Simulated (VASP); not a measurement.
# SiO2 (P2_13) in VASP: single point with PBE

Aim: the single point of SiO2 with PBE.

Everything below comes from runs of VASP 6.6.1. Logs are shortened: lines on timing, memory, paths and dates and some standing lists are left out, and cuts for length are marked.

## (1) The cell of the first run

Symmetry: P2_13, No. 198, cubic system. The conventional cell has a = 7.082 Å, b = 7.082 Å, c = 7.082 Å, α = 90.00°, β = 90.00°, γ = 90.00°. Within 2.1 Å of Si (site symmetry 3) lie 4 O at 1.61 to 1.63 Å. Within 2.1 Å of Si (site symmetry 3) lie 4 O at 1.61 to 1.62 Å. O (site symmetry 1) has 2 Si at 1.62 to 1.63 Å within 2.2 Å. O (site symmetry 3) has 2 Si at 1.61 Å within 2.1 Å.

## (2) Single point, PBE

The input, INCAR:

```
ALGO     = Normal         # electronic algorithm
EDIFF    = 1E-6           # SCF threshold, eV
ENCUT    = 520            # plane-wave cutoff, eV
GGA      = PE             # functional
ISIF     = 2              # what is computed and relaxed
ISMEAR   = -1             # smearing method
LASPH    = T              # aspherical terms in the spheres
LCHARG   = F              # write CHGCAR
LREAL    = Auto         
LWAVE    = F              # write WAVECAR
NBANDS   = 82             # bands
NELM     = 80             # most SCF steps
PREC     = Accurate       # precision mode
SIGMA    = 0.02           # smearing width, eV
```

The input, KPOINTS:

```
k-points
0
Gamma
  3 3 3
```

The input, POSCAR:

```
SiO2
1.0
    7.0817519600      0.0000000000      0.0000000000
    0.0000000000      7.0817519600      0.0000000000
    0.0000000000      0.0000000000      7.0817519600
Si O
8 16
Direct
    0.9771261196      0.5228738804      0.4771261196
    0.5228738804      0.4771261196      0.9771261196
    0.4771261196      0.9771261196      0.5228738804
    0.0228738804      0.0228738804      0.0228738804
    0.7141776235      0.7858223765      0.2141776235
    0.7858223765      0.2141776235      0.7141776235
    0.2141776235      0.7141776235      0.7858223765
    0.2858223765      0.2858223765      0.2858223765
    0.8607174292      0.3328253979      0.5326131897
    0.3607174292      0.1671746021      0.4673868103
    0.1392825708      0.8328253979      0.9673868103
    0.1671746021      0.4673868103      0.3607174292
    0.9673868103      0.1392825708      0.8328253979
    0.4673868103      0.3607174292      0.1671746021
    0.3328253979      0.5326131897      0.8607174292
    0.5326131897      0.8607174292      0.3328253979
    0.1541928674      0.1541928674      0.1541928674
    0.3458071326      0.8458071326      0.6541928674
    0.6541928674      0.3458071326      0.8458071326
    0.8458071326      0.6541928674      0.3458071326
    0.6392825708      0.6671746021      0.0326131897
    0.0326131897      0.6392825708      0.6671746021
    0.6671746021      0.0326131897      0.6392825708
    0.8328253979      0.9673868103      0.1392825708
```

Potentials or basis: VASP PAW PBE potentials, release 64 (Si, O).

The run is started by

```console
cat potpaw_PBE.64/Si/POTCAR potpaw_PBE.64/O/POTCAR > POTCAR
mpirun -np 1 vasp_std > vasp.out
```

OUTCAR:

```text
EDIFF = 1E-6
   ENCUT = 520
   GGA = PE
   ISIF = 2
   ISMEAR = -1
   LASPH = T
   LREAL = Auto
   NELM = 80
   PREC = Accurate

 ion  position               nearest neighbor table
   1  0.977  0.523  0.477-  20 1.61  12 1.63   9 1.63  22 1.63   7 3.07   8 3.07   6 3.07
   2  0.523  0.477  0.977-  19 1.61  15 1.63  14 1.63  21 1.63   7 3.07   8 3.07   5 3.07
   3  0.477  0.977  0.523-  18 1.61  16 1.63  10 1.63  23 1.63   6 3.07   8 3.07   5 3.07
   4  0.023  0.023  0.023-  17 1.61  13 1.63  11 1.63  24 1.63   6 3.07   7 3.07   5 3.07
   5  0.714  0.786  0.214-  20 1.61  16 1.62  21 1.62  24 1.62   3 3.07   4 3.07   2 3.07
   6  0.786  0.214  0.714-  19 1.61  13 1.62   9 1.62  23 1.62   3 3.07   4 3.07   1 3.07
   7  0.214  0.714  0.786-  18 1.61  22 1.62  11 1.62  15 1.62   2 3.07   4 3.07   1 3.07
   8  0.286  0.286  0.286-  17 1.61  14 1.62  10 1.62  12 1.62   2 3.07   3 3.07   1 3.07
   9  0.861  0.333  0.533-   6 1.62   1 1.63
  10  0.361  0.167  0.467-   8 1.62   3 1.63
  11  0.139  0.833  0.967-   7 1.62   4 1.63
  12  0.167  0.467  0.361-   8 1.62   1 1.63
  13  0.967  0.139  0.833-   6 1.62   4 1.63
  14  0.467  0.361  0.167-   8 1.62   2 1.63
[... 8 lines left out ...]
  23  0.667  0.033  0.639-   6 1.62   3 1.63
  24  0.833  0.967  0.139-   5 1.62   4 1.63

  LATTYP: Found a simple cubic cell.
 ALAT       =     7.0817519600

  Lattice vectors:

 A1 = (   7.0817519600,   0.0000000000,   0.0000000000)
 A2 = (   0.0000000000,   7.0817519600,   0.0000000000)
 A3 = (   0.0000000000,   0.0000000000,   7.0817519600)

Analysis of symmetry for initial positions (statically):
=====================================================================
 Subroutine PRICEL returns:
 Original cell was already a primitive cell.

 Routine SETGRP: Setting up the symmetry group for a
 simple cubic supercell.

 Subroutine GETGRP returns: Found 12 space group operations
 (whereof  3 operations were pure point group operations)
 out of a pool of 48 trial point group operations.

The static configuration has the point symmetry C_3 .
 The point group associated with its full space group is T   .

Analysis of symmetry for dynamics (positions and initial velocities):
=====================================================================
 Subroutine PRICEL returns:
 Original cell was already a primitive cell.

 Routine SETGRP: Setting up the symmetry group for a
 simple cubic supercell.

 Subroutine GETGRP returns: Found 12 space group operations
 (whereof  3 operations were pure point group operations)
 out of a pool of 48 trial point group operations.

The dynamic configuration has the point symmetry C_3 .
 The point group associated with its full space group is T   .

 Subroutine INISYM returns: Found 12 space group operations
 (whereof  3 operations are pure point group operations),
 and found     1 'primitive' translations

----------------------------------------------------------------------------------------

                                     Primitive cell

  volume of cell :     355.1584

  direct lattice vectors                    reciprocal lattice vectors
     7.081751960  0.000000000  0.000000000     0.141207996  0.000000000  0.000000000
     0.000000000  7.081751960  0.000000000     0.000000000  0.141207996  0.000000000
     0.000000000  0.000000000  7.081751960     0.000000000  0.000000000  0.141207996

  length of vectors
     7.081751960  7.081751960  7.081751960     0.141207996  0.141207996  0.141207996

  position of ions in fractional coordinates (direct lattice)
     0.977126120  0.522873880  0.477126120
     0.522873880  0.477126120  0.977126120
     0.477126120  0.977126120  0.522873880
     0.022873880  0.022873880  0.022873880
     0.714177623  0.785822377  0.214177623
     0.785822377  0.214177623  0.714177623
[... 16 lines left out ...]
     0.667174602  0.032613190  0.639282571
     0.832825398  0.967386810  0.139282571

  ion indices of the primitive-cell ions
   primitive index   ion index
                 1           1
                 2           2
                 3           3
                 4           4
                 5           5
                 6           6
[... 16 lines left out ...]
                23          23
                24          24

----------------------------------------------------------------------------------------

 KPOINTS: k-points

Automatic generation of k-mesh.
 Grid dimensions read from file:
 generate k-points for:    3    3    3

 Generating k-lattice:

  Cartesian coordinates                     Fractional coordinates (reciprocal lattice)
     0.047069332  0.000000000  0.000000000     0.333333333  0.000000000  0.000000000
     0.000000000  0.047069332  0.000000000     0.000000000  0.333333333  0.000000000
     0.000000000  0.000000000  0.047069332     0.000000000  0.000000000  0.333333333

  Length of vectors
     0.047069332  0.047069332  0.047069332

  Shift w.r.t. Gamma in fractional coordinates (k-lattice)
     0.000000000  0.000000000  0.000000000

 Subroutine IBZKPT returns following result:
 ===========================================

 Found      4 irreducible k-points:

 Following reciprocal coordinates:
            Coordinates               Weight
  0.000000  0.000000  0.000000      1.000000
  0.333333  0.000000  0.000000      6.000000
  0.333333  0.333333  0.000000     12.000000
  0.333333  0.333333  0.333333      8.000000
   k-points           NKPTS =      4   k-points in BZ     NKDIM =      4   number of bands    NBANDS=     82
   number of dos      NEDOS =    301   number of ions     NIONS =     24
   total plane-waves  NPLWV = 157464
   dimension x,y,z NGX =    54 NGY =   54 NGZ =   54
   dimension x,y,z NGXF=   108 NGYF=  108 NGZF=  108
   ions per type =               8  16
   NGX,Y,Z   is equivalent  to a cutoff of  12.68, 12.68, 12.68 a.u.
   NGXF,Y,Z  is equivalent  to a cutoff of  25.35, 25.35, 25.35 a.u.
 SYSTEM =  unknown system
   PREC   = accura    normal or accurate (medium, high low for compatibility)
   ISTART =      0    job   : 0-new  1-cont  2-samecut
   ICHARG =      2    charge: 1-file 2-atom 10-const
   ISPIN  =      1    spin polarized calculation?
   LNONCOLLINEAR =      F non collinear calculations
   LSORBIT =      F    spin-orbit coupling
   LASPH  =      T    aspherical Exc in radial PAW
   ENCUT  =  520.0 eV  38.22 Ry    6.18 a.u.  13.17 13.17 13.17*2*pi/ulx,y,z
   NELM   =     80;   NELMIN=  2; NELMDL= -5     # of ELM steps
   EDIFF  = 0.1E-05   stopping-criterion for ELM
   LREAL  =      T    real-space projection
   EDIFFG = 0.1E-04   stopping-criterion for IOM
   NSW    =      0    number of steps for IOM
   IBRION =     -1    ionic relax: 0-MD 1-quasi-New 2-CG
   NFREE  =      0    steps in history (QN), initial steepest desc. (CG)
   ISIF   =      2    stress and relaxation
   ISYM   =      2    0-nonsym 1-usesym 2-fastsym
   POTIM  = 0.5000    time-step for ionic-motion
   TEBEG  =    0.0;   TEEND  =   0.0 temperature during run
   PSTRESS=    0.0 pullay stress
   NELECT =     128.0000    total number of electrons
   NUPDOWN=      -1.0000    fix difference up-down
   EMIN   =  10.00;   EMAX   =-10.00  energy-range for DOS
   EFERMI =   0.00;   METHOD = LEGACY
   ISMEAR =    -1;   SIGMA  =   0.02  broadening in eV -4-tet -1-fermi 0-gaus
   EFERMI_NEDOS =   21; number of points for ismear=-14 and -15
   IALGO  =     38    algorithm
   IMIX   =      4    mixing-type and parameters
     AMIX     =   0.40;   BMIX     =  1.00
     AMIX_MAG =   1.60;   BMIX_MAG =  1.00
  volume/ion in A,a.u.               =      14.80        99.86
  Fermi-wavevector in a.u.,A,eV,Ry     =   1.165031  2.201589 18.467147  1.357297
  Thomas-Fermi vector in A             =   2.301562
   LORBIT       =      0    0 simple, 1 ext, 2 COOP (PROOUT), +10 PAW based schemes
   GGA     = PE    functional components
   LHFCALC =     F    Hartree Fock is set to
   AEXX    =    0.0000 exact exchange contribution
   IVDW    =     0    specifies the selected vdW correction
   LEPSILON=     F    determine dielectric tensor
   LRPA    =     F    only Hartree local field effects (RPA)
 non-spin polarized calculation
  energy-cutoff  :      520.00
  volume of cell :      355.16
 maximum number of plane-waves:      9627
 NGX is ok and might be reduce to    54

 number of electron     128.0000001 magnetization

 Free energy of the ion-electron system (eV)
  ---------------------------------------------------
  ext. energy  EPLUGINS =         0.00000000
  ---------------------------------------------------
  free energy    TOTEN  =      -189.75234629 eV

  energy without entropy =     -189.75234629  energy(sigma->0) =     -189.75234629

 E-fermi :   0.2190     XC(G=0):  -8.2659

 val. band max:       -0.2461682253   @ k =   0.3333   0.3333   0.3333
 cond. band min:       5.5020094226   @ k =   0.0000   0.0000   0.0000
 fundamental gap:      5.7481776479
 Fermi energy:         0.2190384482

 k-point     1 :       0.0000    0.0000    0.0000
  band No.  band energies     occupation
      1     -19.4347      2.00000
      2     -18.5468      2.00000
      3     -18.5468      2.00000
      4     -18.5468      2.00000
      5     -18.5219      2.00000
      6     -18.5219      2.00000
[... 68 lines left out ...]
     75       9.3421      0.00000
     76      10.1041      0.00000

 k-point     2 :       0.3333    0.0000    0.0000
  band No.  band energies     occupation
      1     -19.3231      2.00000
      2     -19.0055      2.00000
      3     -18.5419      2.00000
      4     -18.5357      2.00000
      5     -18.5313      2.00000
      6     -18.5254      2.00000
[... 68 lines left out ...]
     75       9.4808      0.00000
     76       9.5473      0.00000

 k-point     3 :       0.3333    0.3333    0.0000
  band No.  band energies     occupation
      1     -19.2235      2.00000
      2     -18.9515      2.00000
      3     -18.9332      2.00000
      4     -18.7703      2.00000
      5     -18.2859      2.00000
      6     -18.0902      2.00000
[... 68 lines left out ...]
     75       9.4687      0.00000
     76       9.4998      0.00000

 k-point     4 :       0.3333    0.3333    0.3333
  band No.  band energies     occupation
      1     -19.1443      2.00000
      2     -18.9455      2.00000
      3     -18.9383      2.00000
      4     -18.9294      2.00000
      5     -18.1044      2.00000
      6     -18.0979      2.00000
[... 68 lines left out ...]
     75       9.4531      0.00000
     76       9.6175      0.00000
 [bands above 76 left out]

------------------------ aborting loop because EDIFF is reached ----------------------------------------

  FORCE on cell =-STRESS in cart. coord.  units (eV):
  Direction    XX          YY          ZZ          XY          YZ          ZX
  --------------------------------------------------------------------------------------
  -------------------------------------------------------------------------------------
  Total        2.7414897      2.7414897      2.7414897      0.0000000      0.0000000      0.0000000
  in kB       12.3673047     12.3673047     12.3673047      0.0000000      0.0000000      0.0000000
  external PRESSURE =      12.3673047 kB  Pullay stress =       0.0000000 kB

 VOLUME and BASIS-vectors are now :
 -----------------------------------------------------------------------------
  energy-cutoff  :      520.00
  volume of cell :      355.16
      direct lattice vectors                 reciprocal lattice vectors
     7.081751960  0.000000000  0.000000000     0.141207996  0.000000000  0.000000000
     0.000000000  7.081751960  0.000000000     0.000000000  0.141207996  0.000000000
     0.000000000  0.000000000  7.081751960     0.000000000  0.000000000  0.141207996

 POSITION                                       TOTAL-FORCE (eV/Angst)
 -----------------------------------------------------------------------------------
      6.91976      3.70286      3.37889        -0.029989      0.029989     -0.029989
      3.70286      3.37889      6.91976         0.029989     -0.029989     -0.029989
      3.37889      6.91976      3.70286        -0.029989     -0.029989      0.029989
      0.16199      0.16199      0.16199         0.029989      0.029989      0.029989
      5.05763      5.56500      1.51675        -0.002286      0.002286     -0.002286
      5.56500      1.51675      5.05763         0.002286     -0.002286     -0.002286
[... 16 lines left out ...]
      4.72477      0.23096      4.52724        -0.002447      0.003939     -0.002620
      5.89786      6.85079      0.98636         0.002447     -0.003939     -0.002620
 -----------------------------------------------------------------------------------
    total drift:                                0.000001      0.000001     -0.000000

  FREE ENERGIE OF THE ION-ELECTRON SYSTEM (eV)
  ---------------------------------------------------
  free  energy   TOTEN  =      -189.7523462890 eV

  energy  without entropy=     -189.7523462890  energy(sigma->0) =     -189.75234629
```

Run time: 2.2 min. Hardware: 1 thread of Intel Xeon Platinum 8488C (Sapphire Rapids), shared host; peak memory 0.41 GiB.

What came out:

| Item | Value |
| --- | --- |
| Free energy | -189.7523 eV |
| Pressure | 1.2 GPa |
| Largest force | 0.052 eV/Å |
| Band gap on the k mesh | 5.75 eV (least direct gap 5.76 eV) |

Forces in eV/Å, atoms in the order of the input:
```
Si  -0.030  0.030 -0.030
Si   0.030 -0.030 -0.030
Si  -0.030 -0.030  0.030
Si   0.030  0.030  0.030
Si  -0.002  0.002 -0.002
Si   0.002 -0.002 -0.002
Si  -0.002 -0.002  0.002
Si   0.002  0.002  0.002
O    0.003  0.002  0.004
O    0.003 -0.002 -0.004
O   -0.003  0.002 -0.004
O   -0.002 -0.004  0.003
O   -0.004 -0.003  0.002
O   -0.004  0.003 -0.002
O    0.002  0.004  0.003
O    0.004  0.003  0.002
O   -0.002 -0.002 -0.002
O    0.002  0.002 -0.002
O   -0.002  0.002  0.002
O    0.002 -0.002  0.002
O   -0.003 -0.002  0.004
O    0.004 -0.003 -0.002
O   -0.002  0.004 -0.003
O    0.002 -0.004 -0.003
```
